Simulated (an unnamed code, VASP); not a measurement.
**BN: VASP beside the unnamed code**

```
CELL_PARAMETERS angstrom
5.02436 0.00000 8.34316
5.02436 0.00000 -8.34316
-5.02436 8.70245 0.00000
ATOMIC_POSITIONS crystal
B 0.20833 0.95833 0.16667
B 0.20833 0.95833 0.41667
B 0.20833 0.95833 0.66667
B 0.20833 0.95833 0.91667
B 0.45833 0.20833 0.16667
B 0.45833 0.20833 0.41667
B 0.45833 0.20833 0.66667
B 0.45833 0.20833 0.91667
B 0.70833 0.45833 0.16667
B 0.70833 0.45833 0.41667
B 0.70833 0.45833 0.66667
B 0.70833 0.45833 0.91667
B 0.95833 0.70833 0.16667
B 0.95833 0.70833 0.41667
B 0.95833 0.70833 0.66667
B 0.95833 0.70833 0.91667
B 0.54167 0.79167 0.08333
B 0.54167 0.79167 0.33333
B 0.54167 0.79167 0.58333
B 0.54167 0.79167 0.83333
B 0.79167 0.04167 0.08333
B 0.79167 0.04167 0.33333
B 0.79167 0.04167 0.58333
B 0.79167 0.04167 0.83333
B 0.04167 0.29167 0.08333
B 0.04167 0.29167 0.33333
B 0.04167 0.29167 0.58333
B 0.04167 0.29167 0.83333
B 0.29167 0.54167 0.08333
B 0.29167 0.54167 0.33333
B 0.29167 0.54167 0.58333
B 0.29167 0.54167 0.83333
N 0.45833 0.70833 0.16667
N 0.45833 0.70833 0.41667
N 0.45833 0.70833 0.66667
N 0.45833 0.70833 0.91667
N 0.70833 0.95833 0.16667
N 0.70833 0.95833 0.41667
N 0.70833 0.95833 0.66667
N 0.70833 0.95833 0.91667
N 0.95833 0.20833 0.16667
N 0.95833 0.20833 0.41667
N 0.95833 0.20833 0.66667
N 0.95833 0.20833 0.91667
N 0.20833 0.45833 0.16667
N 0.20833 0.45833 0.41667
N 0.20833 0.45833 0.66667
N 0.20833 0.45833 0.91667
N 0.29167 0.04167 0.08333
N 0.29167 0.04167 0.33333
N 0.29167 0.04167 0.58333
N 0.29167 0.04167 0.83333
N 0.54167 0.29167 0.08333
N 0.54167 0.29167 0.33333
N 0.54167 0.29167 0.58333
N 0.54167 0.29167 0.83333
N 0.79167 0.54167 0.08333
N 0.79167 0.54167 0.33333
N 0.79167 0.54167 0.58333
N 0.79167 0.54167 0.83333
N 0.04167 0.79167 0.08333
N 0.04167 0.79167 0.33333
N 0.04167 0.79167 0.58333
N 0.04167 0.79167 0.83333
```

Alike in both runs: task single point; functional PBE; k mesh 1 × 1 × 1; occupations gaussian, width 0.01 eV; no spin polarisation.

|  | VASP | unnamed code |
| --- | --- | --- |
| version | VASP 6.6.1 | unnamed code |
| potentials or method | VASP PAW PBE potentials, release 64 (B, N) | scalar-relativistic, plane waves, PAW |
| plane-wave cutoff (eV) | 520 | 420 |
| valence electrons in the cell | 256 | 256 |

```tsv
	VASP	unnamed code	unnamed code less VASP
gap on the k mesh at the Fermi level (eV)	5.18	5.18	+0.001
least direct gap on the mesh (eV)	5.18	5.18	+0.001
pressure (GPa)	-0.1	-0.1	-0.04
traceless stress, the component that is largest in VASP (GPa)	-0.08	0.07	+0.154
```

The k mesh is coarse, so the values compare programs but aren't converged.

Time and hardware:

|  | VASP | unnamed code |
| --- | --- | --- |
| wall time | not given | 2.9 s |
| run on | 1 core | 4 threads |
| processor | AMD EPYC 9R45 (Zen 5) | Arm Neoverse V2 |
| launch command | `mpirun -np 1 vasp_gam > vasp.out` | `dft run input.yaml --threads 4 --pin off --max-ram 8192MiB --backend cpu --events-out ev --progress --plain --runs-dir out` |

Each run was timed once on a shared host, so it is rough. A run may also have computed things that aren't shown. The unnamed code was a development build.
